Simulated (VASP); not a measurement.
Set up this calculation in VASP 6.6.1, as the native input.

| Property | Result |
| --- | --- |
| Task | single point |
| Functional | PBE |
| Potentials or basis | VASP PAW PBE potentials, release 64 (Al, Ga_d, As) |
| Cutoff | 520 eV |
| k mesh | 1 × 1 × 1 |
| Occupations | gaussian, width 0.05 eV |
| Spin | collinear spin, zero start |
| Dipole correction | no |
| Further INCAR settings | LREAL = Auto; ALGO = Normal; EDIFF = 1e-06; NBANDS = 275 |

The structure of AlGa26As27 (a cell with a defect) lies in POSCAR:

```
AlGa26As27
1.0
    0.0000000000      8.4805500000      8.4805500000
    8.4805500000      0.0000000000      8.4805500000
    8.4805500000      8.4805500000      0.0000000000
Al Ga As
1 26 27
Direct
    0.0000201715      0.0000839380     -0.0002456870
    0.0000665321      0.0001477525      0.3329298846
    0.0001169603      0.0001048845      0.6665140096
    0.0000732305      0.3332174468     -0.0001244293
    0.0001553236      0.3333540580      0.3330987542
    0.0001458372      0.3332032259      0.6665254508
    0.0000519674      0.6668109972     -0.0000927946
    0.0000642923      0.6667993443      0.3329418948
    0.0000199501      0.6667556425      0.6664623338
    0.3331439826      0.0001320521     -0.0001625054
    0.3333270860      0.0001767535      0.3331013721
    0.3332180145      0.0000939160      0.6665508196
    0.3333094215      0.3333091508     -0.0000224181
    0.3333310394      0.3333131874      0.3331265257
    0.3333931356      0.3334432325      0.6664614624
    0.3331573190      0.6667494224     -0.0001147714
    0.3333349466      0.6667222509      0.3331794181
    0.3333750717      0.6666813827      0.6664815940
    0.6667611618      0.0000685670     -0.0001271742
    0.6667975423      0.0000292843      0.3329810225
    0.6667313673      0.0000596397      0.6664477726
    0.6667675838      0.3331343867     -0.0001190587
    0.6666265068      0.3334370951      0.3331718696
    0.6666802025      0.3333998815      0.6664448821
    0.6666270059      0.6666869129     -0.0001681933
    0.6666259207      0.6666726944      0.3331798133
    0.6667003167      0.6666459754      0.6665273109
    0.0830251545      0.0831082087      0.0828058520
    0.0832053393      0.0832343525      0.4166123845
    0.0831013153      0.0830825786      0.7506768377
    0.0831846600      0.4169041177      0.0829836965
    0.0832121679      0.4168926944      0.4166237986
    0.0833743950      0.4166991579      0.7498375494
    0.0830391667      0.7510075772      0.0828257606
    0.0833230479      0.7501156833      0.4164031820
    0.0833578185      0.7500739551      0.7498660491
    0.4168524292      0.0831895728      0.0829797464
    0.4168931512      0.0831866604      0.4166481961
    0.4166694582      0.0834186172      0.7498065546
    0.4168613942      0.4168438998      0.0830070844
    0.4166396652      0.4167284362      0.4164719874
    0.4166862075      0.4166916343      0.7499041723
    0.4165675246      0.7500898470      0.0831647042
    0.4166358885      0.7501061667      0.4164866859
    0.4166427617      0.7500527058      0.7498581167
    0.7509427695      0.0830169383      0.0828568833
    0.7500399829      0.0834123628      0.4163945356
    0.7500768615      0.0833781509      0.7498329542
    0.7500339767      0.4166349362      0.0831532499
    0.7500825070      0.4166867862      0.4164569864
    0.7501006297      0.4165997590      0.7498471074
    0.7500179041      0.7500358530      0.0831619390
    0.7500367037      0.7500004248      0.4164596930
    0.7500127464      0.7500476171      0.7498195559
```

These files were run (other wordings do the same):

INCAR

```
PREC = Accurate
ENCUT = 520
EDIFF = 1E-6
ISMEAR = 0
SIGMA = 0.05
LREAL = Auto
LASPH = True
NELM = 150
ALGO = Normal
ISIF = 2
LWAVE = False
LCHARG = False
ISPIN = 2
MAGMOM = 0 0 0 0 0 0 0 0 0 0 0 0 0 0 0 0 0 0 0 0 0 0 0 0 0 0 0 0 0 0 0 0 0 0 0 0 0 0 0 0 0 0 0 0 0 0 0 0 0 0 0 0 0 0
LORBIT = 11
GGA = PE
NBANDS = 275
```

KPOINTS

```
Automatic mesh
0
Gamma
  1 1 1
```

Potentials or basis: VASP PAW PBE potentials, release 64 (Al, Ga_d, As).

Run with:

```console
$ cat potpaw_PBE.64/Al/POTCAR potpaw_PBE.64/Ga_d/POTCAR potpaw_PBE.64/As/POTCAR > POTCAR
$ mpirun -np 1 vasp_gam > vasp.out
```

It gave:

The pressure is 4.7 GPa. The largest force is 0.017 eV/Å. The net moment is 0.00 μB per cell. The valence electrons inside the program's atomic spheres are Al 0.77; Ga 11.67; As 2.89, 2.87 (each value once).

Caveat: the k points lie up to 0.64 Å⁻¹ apart.

Run time: 36 min on 1 thread of AMD EPYC (Zen 3) (shared host), peak memory 1.8 GiB.
